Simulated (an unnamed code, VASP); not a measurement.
## Two plane-wave programs on C

```
C
1.0
     4.25517    0.00000    0.00000
     0.00000    4.25517    0.00000
     0.00000    0.00000    1.28229
C
1
Direct
  0.50000 0.50000 0.50000
```

Alike in both runs: task relaxation of cell and atoms; functional PBE-based screened hybrid with a share of 0.25 of exact exchange and HFSCREEN = 0.3; k mesh 3 × 3 × 10; occupations fermi-dirac, width 0.05 eV; no spin polarisation.

```csv
,VASP,unnamed code
version,VASP 6.6.1,unnamed code
potentials or method,"VASP PAW PBE potentials, release 64 (C)",unnamed-code PAW
plane-wave cutoff (eV),600,420
valence electrons in the cell,4,4
```

|  | VASP | unnamed code | unnamed code less VASP |
| --- | --- | --- | --- |
| relaxed volume (Å³/atom) | 20.96 | 23.36 | +2.393 |
| relaxed length of the cell vector where the two differ most in proportion (Å) | 4.063 | 4.288 | +0.2249 |

VASP's potentials were made for PBE, not for PBE-based screened hybrid. One of these differences is far larger than is usual between the two programs; its cause wasn't traced.

The k mesh is coarse, so the values compare programs but aren't converged. Noted on the unnamed code's run: odd divisions of the mesh miss points on the zone boundary, where band edges often lie, so the gap on the mesh can be too wide; the plane-wave basis is chosen anew once the cell has moved, so the energies of steps on either side of that aren't comparable.

Cost of the runs:

|  | VASP | unnamed code |
| --- | --- | --- |
| wall time | not given | 14 s |
| run on | 1 core | 2 threads |
| processor | Intel Xeon 8259CL | AMD EPYC 7R13 (Zen 3) |
| GPUs | none | 1 NVIDIA H100 GPU |
| launch command | `mpirun -np 1 vasp_std > vasp.out` | not recorded |

Each run was timed once on a host shared with other jobs, which can slow it. The unnamed code's time covers its whole relaxation, of 6 steps. The unnamed code was a development build.
